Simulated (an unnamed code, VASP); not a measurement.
Two plane-wave programs on ZrNb2N4

```
Zr Nb N
1.0
     5.26551    0.00000    0.00318
     0.00000    3.14812    0.00000
    -1.69659    0.00000    5.21902
Zr Nb N
1 2 4
Direct
  0.00000 0.00000 0.00000
  0.50000 0.00000 0.50000
  0.00000 0.50000 0.50000
  0.22910 0.00000 0.71807
  0.74724 0.50000 0.74343
  0.77090 0.00000 0.28193
  0.25276 0.50000 0.25657
```

Alike in both runs: functional PBE; k mesh 3 × 4 × 2; occupations gaussian, width 0.15 eV; no spin polarisation.

The unnamed code relaxed the structure, and its values are those at the end. VASP's run is a single point on that final structure, the one shown.

```csv
,VASP,unnamed code
version,VASP 6.6.1,unnamed code
potentials or method,"VASP PAW PBE potentials, release 64 (Zr_sv, Nb_sv, N)","scalar-relativistic, plane waves, PAW"
plane-wave cutoff (eV),600,420
valence electrons in the cell,58,58
```

The unnamed code gave:

| Quantity | Value |
| --- | --- |
| gap on the k mesh at the Fermi level (eV) | none |
| pressure (GPa) | -0.4 |
| rms of the force components (eV/Å) | 0.005 |

Problem. Which values does VASP return?

Solution. gap on the k mesh at the Fermi level (eV): none; pressure (GPa): -0.7; rms of the force components (eV/Å): 0.013.

A gap of «none» marks a metal or a gap that the smearing closes.

The k mesh is coarse, so the values compare programs but aren't converged.

How long it took:

- unnamed code: 32 s of wall time on 1 thread of an Intel Xeon at 2.5 GHz (Skylake/Cascade Lake), started by `dft run input.yaml --threads 1 --pin off --max-ram 2560MiB --backend cpu --events-out ev --progress --plain --runs-dir out`.

Each time is that of a single run on a shared host, so it is rough. The unnamed code's time covers its whole relaxation, of 6 steps. The unnamed code was a development build.
